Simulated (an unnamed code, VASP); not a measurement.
# SnS2 in VASP and in the unnamed code

Contents of POSCAR:

```
SnS2
1.0
    3.8071849988      0.0000000000      0.0000000000
   -1.9035924994      3.2971189259      0.0000000000
    0.0000000000      0.0000000000      6.2002520912
Sn S
1 2
Direct
    0.0000000000      0.0000000000      0.0000000000
    0.3333333333      0.6666666667      0.2289856310
    0.6666666667      0.3333333333      0.7710143690
```

The input INCAR.step1:

```
SYSTEM = SnS2
PREC = Accurate ; ENCUT = 550
ISMEAR = 0 ; SIGMA = 0.01
LREAL = .FALSE. ; LASPH = .TRUE.
NELM = 200 ; MAGMOM = 0 0 0 0 0 0 0 0 0
LSORBIT = .TRUE. ; GGA_COMPAT = .FALSE.
NBANDS = 39 ; GGA = PE
ALGO = Normal ; EDIFF = 1E-5
LWAVE = .TRUE. ; LCHARG = .FALSE.
```

The input INCAR.step2:

```
SYSTEM = SnS2
PREC = Accurate ; ENCUT = 550
EDIFF = 1E-6 ; ISMEAR = 0
SIGMA = 0.01 ; LREAL = .FALSE.
LASPH = .TRUE. ; NELM = 200
ALGO = Normal ; ISIF = 2
LWAVE = .FALSE. ; LCHARG = .TRUE.
MAGMOM = 0 0 0 0 0 0 0 0 0 ; LORBIT = 11
LSORBIT = .TRUE. ; GGA_COMPAT = .FALSE.
LORBMOM = .TRUE. ; METAGGA = R2SCAN
LMIXTAU = .TRUE. ; LVHAR = .TRUE.
NBANDS = 39 ; ISTART = 1
```

Contents of KPOINTS:

```
Automatic mesh
0
G
  12 12 4
  0 0 0
```

Input for the unnamed code:

```yaml
crystal:
  lattice:
    - [3.8071849988, 0.0, 0.0]
    - [-1.9035924994, 3.2971189259, 0.0]
    - [0.0, 0.0, 6.2002520912]
  atoms:
    - { symbol: Sn, position: [0.0, 0.0, 0.0] }
    - { symbol: S, position: [0.3333333333, 0.6666666667, 0.228985631] }
    - { symbol: S, position: [0.6666666667, 0.3333333333, 0.771014369] }
kpoints:
  mp_grid: { grid: [12, 12, 4] }
  band_path:
    path:
      - [0.0, 0.0, 0.0]
      - [0.5, 0.0, 0.0]
      - [0.3333333333, 0.3333333333, 0.0]
      - [0.0, 0.0, 0.5]
      - [0.5, 0.0, 0.5]
      - [0.3333333333, 0.3333333333, 0.5]
      - [0.0, -0.5, 0.25]
      - [0.0, 0.471354, 0.278646]
    npoints: 1
hamiltonian:
  xc: r2scan
scf:
  occupations: { method: fixed }
  n_extra_bands: 8
magnetization:
  noncollinear: true
  spin_orbit: true
output:
  forces: true
  stress: true
  eigenvalues: true
  write_density: true
  write_potential: true
  elf: true
  volumetric_format: npy
```

Change from the starting cell: hydrostatic strain +4.0%.

Alike in both runs: task single point; functional r2SCAN; k mesh 12 × 12 × 4; non-collinear spin, spin-orbit coupling.

|  | VASP | unnamed code |
| --- | --- | --- |
| version | VASP 6.6.1 | unnamed code |
| potentials or method | VASP PAW PBE potentials, release 64 (Sn_d, S) | plane waves, PAW |
| plane-wave cutoff (eV) | 550 | 500 |
| occupations | gaussian, width 0.01 eV | fixed |
| valence electrons in the cell | 26 | 26 |

```tsv
	VASP	unnamed code	unnamed code less VASP
pressure (GPa)	-3.5	-3.5	+0.05
traceless stress, the component that is largest in VASP (GPa)	3.03	3.03	+0.002
rms of the force components (eV/Å)	0.017	0.019	+0.0017
```

VASP's potentials were made for PBE, not for r2SCAN. Atom by atom the forces differ by 0.002 eV/Å (rms over components).

Run times:

- unnamed code: 44 s of wall time on 1 NVIDIA H100 GPU, with 2 threads of an AMD EPYC 7R13 (Zen 3).

Each run was timed once on a host shared with other jobs, which can slow it. A time includes anything else that the run computed. The unnamed code was a development build. These times show the scale of the cost.
